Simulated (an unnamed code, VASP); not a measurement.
**GaP in VASP and in the unnamed code**

```xyz
2
Lattice="0.0000 2.8145 2.8145 2.7525 0.0619 2.7525 2.7525 2.7525 0.0619" Properties=species:S:1:pos:R:3 pbc="T T T"
Ga    0.0000    0.0000    0.0000
P     4.1288    4.2217    4.2217
```

Change from the starting cell: strain +0.0450 x Voigt [0, 0, 0, 1, 0, 0], atoms carried along.

Alike in both runs: task single point; functional PBE; k mesh 8 × 8 × 8; occupations gaussian, width 0.05 eV; no spin polarisation.

|  | VASP | unnamed code |
| --- | --- | --- |
| version | VASP 6.6.1 | unnamed code |
| potentials or method | VASP PAW PBE potentials, release 64 (Ga_d, P), cutoff 500 eV | scalar-relativistic, plane waves, PAW |
| valence electrons in the cell | 18 | 18 |

|  | VASP | unnamed code | unnamed code less VASP |
| --- | --- | --- | --- |
| gap on the k mesh at the Fermi level (eV) | 1.33 | 1.33 | +0.004 |
| least direct gap on the mesh (eV) | 1.46 | 1.46 | +0.004 |
| pressure (GPa) | 0.2 | 0.3 | +0.04 |
| traceless stress, the component that is largest in VASP (GPa) | -3.72 | -3.75 | -0.023 |
| rms of the force components (eV/Å) | 0.173 | 0.175 | +0.0028 |

Atom by atom the forces differ by 0.003 eV/Å (rms over components).

Time and hardware:

- unnamed code: 11 s of wall time on 1 thread of an Intel Xeon Platinum 8259CL (Skylake/Cascade Lake), started by `dft run input.yaml --threads 1 --pin off --max-ram 2560MiB --backend cpu --events-out ev --progress --plain --runs-dir out`.

Each run was timed once on a host shared with other jobs, which can slow it. A time includes anything else that the run computed. The unnamed code was a development build.
